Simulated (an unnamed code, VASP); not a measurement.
# SnTe: VASP beside the unnamed code

```xyz
2
Lattice="0.0000 3.1526 3.1526 3.1526 0.0000 3.1526 3.1526 3.1526 0.0000" Properties=species:S:1:pos:R:3 pbc="T T T"
Sn    0.0000    0.0000    0.0000
Te    3.1526    3.1526    3.1526
```

Change from the starting cell: mode 1 frozen in at +0.000 Å, equal normal strain along x, y and z -0.0167.

Alike in both runs: task single point; functional PBE; k mesh 10 × 10 × 10; occupations gaussian, width 0.03 eV; no spin polarisation.

|  | VASP | unnamed code |
| --- | --- | --- |
| version | VASP 6.6.1 | unnamed code |
| potentials or method | VASP PAW PBE potentials, release 64 (Sn_d, Te) | scalar-relativistic, plane waves, PAW |
| plane-wave cutoff (eV) | 520 | 420 |
| valence electrons in the cell | 20 | 30 |

```csv
,VASP,unnamed code,unnamed code less VASP
gap on the k mesh at the Fermi level (eV),0.09,0.09,0.000
least direct gap on the mesh (eV),0.09,0.09,0.000
pressure (GPa),2.1,2.2,+0.07
```

VASP's potentials hold 20 valence electrons a cell and the unnamed code's 30, so a difference there can come from the potentials and not from the codes.

Spin-orbit coupling is off throughout.

Cost of the runs:

|  | VASP | unnamed code |
| --- | --- | --- |
| wall time | not given | 3.3 s |
| run on | 1 core | 1 thread |
| processor | Intel Xeon 6975P-C (Granite Rapids) | Arm Neoverse V1 |
| launch command | `mpirun -np 1 vasp_std > vasp.out` | `dft run input.yaml --threads 1 --pin off --max-ram 2048MiB --backend cpu --events-out ev --progress --plain --runs-dir out` |

Each run was timed once on a shared host, so it is rough. A run may also have computed things that aren't shown. The unnamed code was a development build. These times show the scale of the cost.
